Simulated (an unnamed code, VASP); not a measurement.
BeS in VASP and in the unnamed code

Contents of INCAR:

```
ALGO = Normal
EDIFF = 1E-6
EDIFFG = -0.01
ENCUT = 600
GGA = PE
IBRION = 2
ISIF = 3
ISMEAR = 0
LASPH = True
LCHARG = False
LREAL = Auto
LWAVE = False
NELM = 100
NSW = 100
PREC = Accurate
SIGMA = 0.02
```

Contents of KPOINTS:

```
k-points
0
Gamma
  6 6 2
```

File POSCAR:

```
BeS
1.0
    4.3964874298      0.0000000000      0.0000000000
    0.0000000000      4.3964874298      0.0000000000
    0.0000000000      0.0000000000     13.9769011285
Be S
8 8
Direct
    0.3750042948      0.8670609778      0.9423334590
    0.3670609778      0.1249957052      0.1923334590
    0.1249957052      0.3670609778      0.8076665410
    0.8670609778      0.3750042948      0.0576665410
    0.6249957052      0.1329390222      0.4423334590
    0.6329390222      0.8750042948      0.6923334590
    0.8750042948      0.6329390222      0.3076665410
    0.1329390222      0.6249957052      0.5576665410
    0.0252486620      0.5676738548      0.9354319881
    0.0676738548      0.4747513380      0.1854319881
    0.4747513380      0.0676738548      0.8145680119
    0.5676738548      0.0252486620      0.0645680119
    0.9747513380      0.4323261452      0.4354319881
    0.9323261452      0.5252486620      0.6854319881
    0.5252486620      0.9323261452      0.3145680119
    0.4323261452      0.9747513380      0.5645680119
```

Input for the unnamed code:

```yaml
crystal:
  lattice:
    - [4.3964874298, 0.0, 0.0]
    - [0.0, 4.3964874298, 0.0]
    - [0.0, 0.0, 13.9769011285]
  atoms:
    - { symbol: Be, position: [0.3750042948, 0.8670609778, 0.942333459] }
    - { symbol: Be, position: [0.3670609778, 0.1249957052, 0.192333459] }
    - { symbol: Be, position: [0.1249957052, 0.3670609778, 0.807666541] }
    - { symbol: Be, position: [0.8670609778, 0.3750042948, 0.057666541] }
    - { symbol: Be, position: [0.6249957052, 0.1329390222, 0.442333459] }
    - { symbol: Be, position: [0.6329390222, 0.8750042948, 0.692333459] }
    - { symbol: Be, position: [0.8750042948, 0.6329390222, 0.307666541] }
    - { symbol: Be, position: [0.1329390222, 0.6249957052, 0.557666541] }
    - { symbol: S, position: [0.025248662, 0.5676738548, 0.9354319881] }
    - { symbol: S, position: [0.0676738548, 0.474751338, 0.1854319881] }
    - { symbol: S, position: [0.474751338, 0.0676738548, 0.8145680119] }
    - { symbol: S, position: [0.5676738548, 0.025248662, 0.0645680119] }
    - { symbol: S, position: [0.974751338, 0.4323261452, 0.4354319881] }
    - { symbol: S, position: [0.9323261452, 0.525248662, 0.6854319881] }
    - { symbol: S, position: [0.525248662, 0.9323261452, 0.3145680119] }
    - { symbol: S, position: [0.4323261452, 0.974751338, 0.5645680119] }
basis:
  ecutwfc: 420
kpoints:
  mp_grid: { grid: [6, 6, 2] }
hamiltonian:
  xc: pbe
scf:
  occupations: { method: gaussian, width: 0.02 }
output:
  forces: true
  stress: true
  eigenvalues: true
relax:
  adjacent_minimum: "off"
  f_tol: 0.01
  max_steps: 80
  cell: { stress_tol: 0.05 }
```

Alike in both runs: task relaxation of cell and atoms; functional PBE; k mesh 6 × 6 × 2; occupations gaussian, width 0.02 eV; no spin polarisation.

|  | VASP | unnamed code |
| --- | --- | --- |
| version | VASP 6.6.1 | unnamed code |
| potentials or method | VASP PAW PBE potentials, release 64 (Be, S) | scalar-relativistic, plane waves, PAW |
| plane-wave cutoff (eV) | 600 | 420 |
| valence electrons in the cell | 64 | 64 |

|  | VASP | unnamed code | unnamed code less VASP |
| --- | --- | --- | --- |
| gap on the k mesh at the Fermi level, each at its own relaxed structure (eV) | 1.72 | 1.71 | -0.011 |
| relaxed volume (Å³/atom) | 16.91 | 16.92 | +0.009 |
| relaxed length of the cell vector where the two differ most in proportion (Å) | 13.969 | 13.972 | +0.0032 |

Time and hardware:

|  | VASP | unnamed code |
| --- | --- | --- |
| wall time | not given | 99 s |
| run on | 1 core | 1 thread |
| processor | Intel Xeon Platinum 8259CL (Skylake/Cascade Lake) | Arm Neoverse V1 |
| launch command | `mpirun -np 1 vasp_std > vasp.out` | `dft run input.yaml --threads 1 --pin off --max-ram 2560MiB --backend cpu --events-out ev --progress --plain --runs-dir out` |

Each time is that of a single run on a host shared with other jobs, which can slow it. The unnamed code's time covers its whole relaxation, of 4 steps. The unnamed code was a development build.
